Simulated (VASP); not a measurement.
# Co in VASP: further runs

The runs below take Co through single point, with PBE.

Everything below comes from runs of VASP 6.6.1. Logs are shortened: lines on timing, memory, paths and dates and some standing lists are left out, and cuts for length are marked.

## 1. The cell of the first run

The structure is hexagonal, space group P6_3/mmc (No. 194). The conventional cell has a = 2.507 Å, b = 2.507 Å, c = 4.070 Å, α = 90.00°, β = 90.00°, γ = 120.00°. Co (site symmetry -6m2) has 12 Co at 2.50 to 2.51 Å within 3.3 Å.

## 2. Single point, PBE, collinear spin, antiferromagnetic start

Input file INCAR:

```
SYSTEM = Co
  PREC = Accurate
  ENCUT = 600
  EDIFF = 1E-6
  ISMEAR = 0
  SIGMA = 0.1
  LREAL = .False.
  LASPH = .True.
  NELM = 200
  ALGO = Normal
  ISIF = 2
  LWAVE = .False.
  LCHARG = .False.
  ISPIN = 2
  MAGMOM = 1.5 -1.5 -1.5 1.5
  LORBIT = 11
  LMAXMIX = 4
  GGA = PE
  NBANDS = 30
  GGA_COMPAT = .False.
```

Input file KPOINTS:

```
Automatic mesh
0
Gamma
  8 4 4
  0 0 0
```

Input file POSCAR:

```
Co
1.0
   -2.5074000000      0.0000000000      0.0000000000
    0.0000000000      0.0000000000     -4.0699000000
    0.0000000000     -4.3429441950      0.0000000000
Co
4
Direct
    0.0000000000     -0.2500000000     -0.3333333330
   -0.5000000000     -0.7500000000     -0.1666666670
    0.5000000000     -0.2500000000      0.1666666670
    0.0000000000     -0.7500000000      0.3333333330
```

Potentials or basis: VASP PAW PBE potentials, release 64 (Co).

Started as:

```
$ cat potpaw_PBE.64/Co/POTCAR > POTCAR
$ mpirun -np 1 vasp_std > vasp.out
```

OUTCAR:

```text
SYSTEM = Co
   PREC = Accurate
   ENCUT = 600
   EDIFF = 1E-6
   ISMEAR = 0
   LREAL = .False.
   LASPH = .True.
   NELM = 200
   ISIF = 2
   ISPIN = 2
   LORBIT = 11
   GGA = PE

 ion  position               nearest neighbor table
   1  0.000  0.750  0.667-   2 2.50   2 2.50   2 2.50   2 2.50   4 2.50   4 2.50   3 2.51   3 2.51
                             3 2.51   3 2.51
   2  0.500  0.250  0.833-   1 2.50   1 2.50   1 2.50   1 2.50   3 2.50   3 2.50   4 2.51   4 2.51
                             4 2.51   4 2.51
   3  0.500  0.750  0.167-   4 2.50   4 2.50   4 2.50   4 2.50   2 2.50   2 2.50   1 2.51   1 2.51
                             1 2.51   1 2.51
   4  0.000  0.250  0.333-   3 2.50   3 2.50   3 2.50   3 2.50   1 2.50   1 2.50   2 2.51   2 2.51
                             2 2.51   2 2.51

  LATTYP: Found a simple orthorhombic cell.
 ALAT       =     2.5074000000
 B/A-ratio  =     1.6231554598
 C/A-ratio  =     1.7320508076

  Lattice vectors:

 A1 = (  -2.5074000000,   0.0000000000,   0.0000000000)
 A2 = (   0.0000000000,   0.0000000000,  -4.0699000000)
 A3 = (   0.0000000000,  -4.3429441950,   0.0000000000)

Analysis of symmetry for initial positions (statically):
=====================================================================
 Subroutine PRICEL returns following result:

  LATTYP: Found a hexagonal cell.
 ALAT       =     2.5074000000
 C/A-ratio  =     1.6231554598

  Lattice vectors:

 A1 = (  -1.2537000000,  -2.1714720975,   0.0000000000)
 A2 = (  -1.2537000000,   2.1714720975,   0.0000000000)
 A3 = (   0.0000000000,   0.0000000000,  -4.0699000000)

   2 primitive cells build up your supercell.

 Routine SETGRP: Setting up the symmetry group for a
 simple orthorhombic supercell.

 Subroutine GETGRP returns: Found  8 space group operations
 (whereof  4 operations were pure point group operations)
 out of a pool of  8 trial point group operations.

The static configuration has the point symmetry C_2h.
 The point group associated with its full space group is D_2h.

Analysis of symmetry for dynamics (positions and initial velocities):
=====================================================================
 Subroutine PRICEL returns following result:

  LATTYP: Found a hexagonal cell.
 ALAT       =     2.5074000000
 C/A-ratio  =     1.6231554598

  Lattice vectors:

 A1 = (  -1.2537000000,  -2.1714720975,   0.0000000000)
 A2 = (  -1.2537000000,   2.1714720975,   0.0000000000)
 A3 = (   0.0000000000,   0.0000000000,  -4.0699000000)

   2 primitive cells build up your supercell.

 Routine SETGRP: Setting up the symmetry group for a
 simple orthorhombic supercell.

 Subroutine GETGRP returns: Found  8 space group operations
 (whereof  4 operations were pure point group operations)
 out of a pool of  8 trial point group operations.

The dynamic configuration has the point symmetry C_2h.
 The point group associated with its full space group is D_2h.

Analysis of structural, dynamic, and magnetic symmetry:
=====================================================================
 Subroutine PRICEL returns following result:

  LATTYP: Found a hexagonal cell.
 ALAT       =     2.5074000000
 C/A-ratio  =     1.6231554598

  Lattice vectors:

 A1 = (  -1.2537000000,  -2.1714720975,   0.0000000000)
 A2 = (  -1.2537000000,   2.1714720975,   0.0000000000)
 A3 = (   0.0000000000,   0.0000000000,  -4.0699000000)

   2 primitive cells build up your supercell.

 Routine SETGRP: Setting up the symmetry group for a
 simple orthorhombic supercell.

 Subroutine GETGRP returns: Found  8 space group operations
 (whereof  4 operations were pure point group operations)
 out of a pool of  8 trial point group operations.

The overall configuration has the point symmetry C_2h.
 The point group associated with its full space group is D_2h.

 Subroutine INISYM returns: Found  8 space group operations
 (whereof  4 operations are pure point group operations),
 and found     2 'primitive' translations

----------------------------------------------------------------------------------------

                                     Primitive cell

  volume of cell :      22.1596

  direct lattice vectors                    reciprocal lattice vectors
    -1.253700000 -2.171472098  0.000000000    -0.398819494 -0.230258542  0.000000000
    -1.253700000  2.171472097  0.000000000    -0.398819494  0.230258542  0.000000000
     0.000000000  0.000000000 -4.069900000     0.000000000  0.000000000 -0.245706283

  length of vectors
     2.507400000  2.507400000  4.069900000     0.460517085  0.460517085  0.245706283

  position of ions in fractional coordinates (direct lattice)
     0.666666667  0.333333333  0.750000000
     0.333333333  0.666666667  0.250000000

  ion indices of the primitive-cell ions
   primitive index   ion index
                 1           1
                 2           4

----------------------------------------------------------------------------------------

 KPOINTS: Automatic mesh

Automatic generation of k-mesh.
 Grid dimensions read from file:
 generate k-points for:    8    4    4

 Generating k-lattice:

  Cartesian coordinates                     Fractional coordinates (reciprocal lattice)
    -0.049852437  0.000000000  0.000000000     0.125000000  0.000000000  0.000000000
     0.000000000  0.000000000 -0.061426571     0.000000000  0.250000000  0.000000000
     0.000000000 -0.057564636  0.000000000     0.000000000  0.000000000  0.250000000

  Length of vectors
     0.049852437  0.061426571  0.057564636

  Shift w.r.t. Gamma in fractional coordinates (k-lattice)
     0.000000000  0.000000000  0.000000000

 Subroutine IBZKPT returns following result:
 ===========================================

 Found     45 irreducible k-points:

 Following reciprocal coordinates:
            Coordinates               Weight
  0.000000  0.000000  0.000000      1.000000
  0.125000  0.000000  0.000000      2.000000
  0.250000  0.000000  0.000000      2.000000
  0.375000  0.000000  0.000000      2.000000
  0.500000  0.000000  0.000000      1.000000
  0.000000  0.250000  0.000000      2.000000
[... 16 lines left out ...]
  0.250000  0.250000  0.250000      8.000000
  0.375000  0.250000  0.250000      8.000000
 [... further k-points ...]
   k-points           NKPTS =     45   k-points in BZ     NKDIM =     45   number of bands    NBANDS=     30
   number of dos      NEDOS =    301   number of ions     NIONS =      4
   total plane-waves  NPLWV =  25920
   dimension x,y,z NGX =    20 NGY =   36 NGZ =   36
   dimension x,y,z NGXF=    40 NGYF=   72 NGZF=   72
   ions per type =               4
   NGX,Y,Z   is equivalent  to a cutoff of  13.26, 14.71, 13.78 a.u.
   NGXF,Y,Z  is equivalent  to a cutoff of  26.52, 29.41, 27.56 a.u.
 SYSTEM =  Co
   PREC   = accura    normal or accurate (medium, high low for compatibility)
   ISTART =      0    job   : 0-new  1-cont  2-samecut
   ICHARG =      2    charge: 1-file 2-atom 10-const
   ISPIN  =      2    spin polarized calculation?
   LNONCOLLINEAR =      F non collinear calculations
   LSORBIT =      F    spin-orbit coupling
   LASPH  =      T    aspherical Exc in radial PAW
   ENCUT  =  600.0 eV  44.10 Ry    6.64 a.u.   5.01  8.13  8.67*2*pi/ulx,y,z
   NELM   =    200;   NELMIN=  2; NELMDL= -5     # of ELM steps
   EDIFF  = 0.1E-05   stopping-criterion for ELM
   LREAL  =      F    real-space projection
   EDIFFG = 0.1E-04   stopping-criterion for IOM
   NSW    =      0    number of steps for IOM
   IBRION =     -1    ionic relax: 0-MD 1-quasi-New 2-CG
   NFREE  =      0    steps in history (QN), initial steepest desc. (CG)
   ISIF   =      2    stress and relaxation
   ISYM   =      2    0-nonsym 1-usesym 2-fastsym
   POTIM  = 0.5000    time-step for ionic-motion
   TEBEG  =    0.0;   TEEND  =   0.0 temperature during run
   PSTRESS=    0.0 pullay stress
   NELECT =      36.0000    total number of electrons
   NUPDOWN=      -1.0000    fix difference up-down
   EMIN   =  10.00;   EMAX   =-10.00  energy-range for DOS
   EFERMI =   0.00;   METHOD = LEGACY
   ISMEAR =     0;   SIGMA  =   0.10  broadening in eV -4-tet -1-fermi 0-gaus
   EFERMI_NEDOS =   21; number of points for ismear=-14 and -15
   IALGO  =     38    algorithm
   IMIX   =      4    mixing-type and parameters
     AMIX     =   0.40;   BMIX     =  1.00
     AMIX_MAG =   1.60;   BMIX_MAG =  1.00
  volume/ion in A,a.u.               =      11.08        74.77
  Fermi-wavevector in a.u.,A,eV,Ry     =   1.527490  2.886538 31.745475  2.333227
  Thomas-Fermi vector in A             =   2.635379
   LORBIT       =     11    0 simple, 1 ext, 2 COOP (PROOUT), +10 PAW based schemes
   GGA     = PE    functional components
   LHFCALC =     F    Hartree Fock is set to
   AEXX    =    0.0000 exact exchange contribution
   IVDW    =     0    specifies the selected vdW correction
   LEPSILON=     F    determine dielectric tensor
   LRPA    =     F    only Hartree local field effects (RPA)
 spin polarized calculation
 Gauss-broadening in eV      SIGMA  =   0.10
  energy-cutoff  :      600.00
  volume of cell :       44.32
 maximum number of plane-waves:      1504
   NGX = 11   NGY = 17   NGZ = 17

 number of electron      36.0000003 magnetization       0.0000000

 number of electron      36.0000003 magnetization      -0.0000000

 Free energy of the ion-electron system (eV)
  ---------------------------------------------------
  ext. energy  EPLUGINS =         0.00000000
  ---------------------------------------------------
  free energy    TOTEN  =       -27.15370681 eV

  energy without entropy =      -27.09414299  energy(sigma->0) =      -27.12392490

 E-fermi :   9.9167     XC(G=0): -13.2938

 val. band max:        9.9114531194   @ k =   0.2500   0.2500   0.0000
 cond. band min:       9.9182472832   @ k =   0.0000   0.0000   0.2500
 fundamental gap:      0.0067941638
 Fermi energy:         9.9166860027

 spin component 1

 k-point     1 :       0.0000    0.0000    0.0000
  band No.  band energies     occupation
      1       1.1648      1.00000
      2       5.3526      1.00000
      3       5.7157      1.00000
      4       5.8330      1.00000
      5       6.1197      1.00000
      6       7.7174      1.00000
[... 22 lines left out ...]
     29      23.8668      0.00000
     30      24.7044      0.00000

 k-point     2 :       0.1250    0.0000    0.0000
  band No.  band energies     occupation
      1       1.5683      1.00000
      2       5.5984      1.00000
      3       5.9561      1.00000
      4       6.0472      1.00000
      5       6.1827      1.00000
      6       7.4597      1.00000
[... 718 lines left out ...]
 k-point    24 :       0.3750    0.2500    0.2500
  band No.  band energies     occupation
      1       4.8779      1.00000
      2       5.8548      1.00000
      3       6.1384      1.00000
      4       6.3901      1.00000
      5       6.5904      1.00000
      6       6.7545      1.00000
[... 22 lines left out ...]
     29      21.6694      0.00000
     30      24.1798      0.00000

 [... further k-points ...]

 spin component 2

 k-point     1 :       0.0000    0.0000    0.0000
  band No.  band energies     occupation
      1       1.1648      1.00000
      2       5.3526      1.00000
      3       5.7157      1.00000
      4       5.8330      1.00000
      5       6.1197      1.00000
      6       7.7174      1.00000
[... 22 lines left out ...]
     29      23.8668      0.00000
     30      24.7044      0.00000

 k-point     2 :       0.1250    0.0000    0.0000
  band No.  band energies     occupation
      1       1.5683      1.00000
      2       5.5984      1.00000
      3       5.9561      1.00000
      4       6.0472      1.00000
      5       6.1827      1.00000
      6       7.4597      1.00000
[... 718 lines left out ...]
 k-point    24 :       0.3750    0.2500    0.2500
  band No.  band energies     occupation
      1       4.8779      1.00000
      2       5.8548      1.00000
      3       6.1384      1.00000
      4       6.3901      1.00000
      5       6.5904      1.00000
      6       6.7545      1.00000
[... 22 lines left out ...]
     29      21.6694      0.00000
     30      24.1798      0.00000

 [... further k-points ...]
[... 5 lines left out ...]
  --------------------------------------------------------------------------------------
  -------------------------------------------------------------------------------------
  Total       -3.2502240     -3.4146839     -3.2965861      0.0000000     -0.0000000      0.0000000
  in kB     -117.4984849   -123.4438563   -119.1745143      0.0000000     -0.0000000      0.0000000
  external PRESSURE =    -120.0389518 kB  Pullay stress =       0.0000000 kB

 VOLUME and BASIS-vectors are now :
 -----------------------------------------------------------------------------
  energy-cutoff  :      600.00
  volume of cell :       44.32
      direct lattice vectors                 reciprocal lattice vectors
    -2.507400000  0.000000000  0.000000000    -0.398819494  0.000000000  0.000000000
     0.000000000  0.000000000 -4.069900000     0.000000000  0.000000000 -0.245706283
     0.000000000 -4.342944195  0.000000000     0.000000000 -0.230258542  0.000000000

 POSITION                                       TOTAL-FORCE (eV/Angst)
 -----------------------------------------------------------------------------------
      0.00000     -2.89530     -3.05242         0.000000      0.147798     -0.000000
     -1.25370     -3.61912     -1.01747        -0.000000     -0.147798      0.000000
     -1.25370     -0.72382     -3.05242         0.000000      0.147798     -0.000000
      0.00000     -1.44765     -1.01747         0.000000     -0.147798      0.000000
 -----------------------------------------------------------------------------------
    total drift:                                0.000000     -0.000000     -0.000000

  FREE ENERGIE OF THE ION-ELECTRON SYSTEM (eV)
  ---------------------------------------------------
  free  energy   TOTEN  =       -27.1537068128 eV

  energy  without entropy=      -27.0941429870  energy(sigma->0) =      -27.12392490

 total charge

# of ion       s       p       d       tot
------------------------------------------
    1        0.474   0.499   7.259   8.232
    2        0.474   0.499   7.259   8.232
    3        0.474   0.499   7.259   8.232
    4        0.474   0.499   7.259   8.232
--------------------------------------------------
tot          1.896   1.996  29.037  32.929

 magnetization (x)

# of ion       s       p       d       tot
------------------------------------------
    1        0.009   0.013   0.812   0.834
    2       -0.009  -0.013  -0.812  -0.834
    3       -0.009  -0.013  -0.812  -0.834
    4        0.009   0.013   0.812   0.834
--------------------------------------------------
tot          0.000   0.000   0.000   0.000
```

Wall time 3.9 min (1 thread of Oxide Virtual Turin-like, shared host); peak memory 0.22 GiB.

What came out:

```yaml
Free_energy: -27.1537 eV
Pressure: -12.0 GPa
Largest_force: 0.148 eV/Å
Band_gap_on_the_k_mesh: zero (filled and empty bands overlap)
Net_moment: 0.00 μB per cell
Site_moments: Co +0.83, -0.83 (each value once) μB
Valence_electrons_inside_the_program's_atomic_spheres: Co 8.23
```

Forces in eV/Å, atoms in the order of the input:
```
Co   0.000  0.148  0.000
Co   0.000 -0.148  0.000
Co   0.000  0.148  0.000
Co   0.000 -0.148  0.000
```

Stress tensor (GPa, compression positive):
```
-11.75   0.00   0.00
  0.00 -12.34   0.00
  0.00   0.00 -11.92
```

Caveat: the k points lie up to 0.39 Å⁻¹ apart, too coarse for converged energies and pressures of a metal; the antiferromagnetic order is the one typed at the start, and another may lie lower.

## 3. Single point, PBE

This run uses another cell than the first one, of 10.33 Å³/atom.

Input file INCAR:

```
SYSTEM = Co
  ALGO = Normal
  EDIFF = 1E-6
  ENCUT = 600
  GGA = PE
  GGA_COMPAT = .False.
  ISIF = 2
  ISMEAR = 0
  LASPH = .True.
  LCHARG = .True.
  LELF = .True.
  LREAL = .False.
  LVHAR = .True.
  LWAVE = .False.
  NBANDS = 26
  NELM = 120
  PREC = Accurate
  SIGMA = 0.1
```

Input file KPOINTS:

```
k-points
0
Gamma
  16 10 10
  0 0 0
```

Input file POSCAR:

```
Co
1.0
   -2.4544073420      0.0000000000      0.0000000000
    0.0000000000      0.0000000000     -3.9588798005
    0.0000000000     -4.2514576600      0.0000000000
Co
4
Direct
    0.0000000000     -0.2500000000     -0.3333523181
   -0.5000000000     -0.7500000000     -0.1666476819
    0.5000000000     -0.2500000000      0.1666476819
    0.0000000000     -0.7500000000      0.3333523181
```

Potentials or basis: VASP PAW PBE potentials, release 64 (Co).

Started as:

```
$ cat potpaw_PBE.64/Co/POTCAR > POTCAR
$ mpirun -np 1 vasp_std > vasp.out
```

It took 6.3 min on 1 thread of Oxide Virtual Turin-like, shared host; peak memory 0.38 GiB.

The run converged. Its results:

| Property | Result |
| --- | --- |
| Free energy | -27.3025 eV |
| Pressure | -0.8 GPa |
| Band gap on the k mesh | zero (bands 18 and 19 overlap by 1.04 eV) |

Forces on the atoms (eV/Å):
```
Co   0.000 -0.002  0.000
Co   0.000  0.002  0.000
Co   0.000 -0.002  0.000
Co   0.000  0.002  0.000
```

Stress tensor (GPa, compression positive):
```
-0.79  0.00  0.00
 0.00 -0.77  0.00
 0.00  0.00 -0.86
```

Levels at points of the mesh, in eV from the Fermi level:
| k point | band 15 | band 16 | band 17 | band 18 | band 19 | band 20 | band 21 | band 22 |
| --- | --- | --- | --- | --- | --- | --- | --- | --- |
| (0.00, 0.00, 0.00) | -1.16 | -1.16 | -0.06 | 0.09 | 0.09 | 0.24 | 0.35 | 0.41 |
| (0.50, 0.00, 0.00) | -0.51 | -0.51 | 0.17 | 0.17 | 0.25 | 0.25 | 1.84 | 1.84 |
| (0.00, 0.50, 0.00) | -0.37 | -0.37 | -0.25 | -0.25 | -0.25 | -0.25 | 0.34 | 0.34 |
| (0.50, 0.50, 0.00) | -1.20 | -1.20 | 0.29 | 0.29 | 0.29 | 0.29 | 3.07 | 3.07 |
| (0.00, 0.00, 0.50) | -0.90 | -0.90 | -0.89 | -0.89 | -0.66 | -0.66 | 0.27 | 0.27 |
| (0.50, 0.00, 0.50) | 0.24 | 0.24 | 0.35 | 0.35 | 0.41 | 0.41 | 1.97 | 1.97 |
| (0.00, 0.50, 0.50) | -1.28 | -1.28 | -0.24 | -0.24 | -0.24 | -0.24 | 0.39 | 0.39 |
| (0.50, 0.50, 0.50) | -0.37 | -0.37 | 0.34 | 0.34 | 0.34 | 0.34 | 1.92 | 1.92 |

Caveat: the run has no spin polarisation.

[end of part 1 of 2]
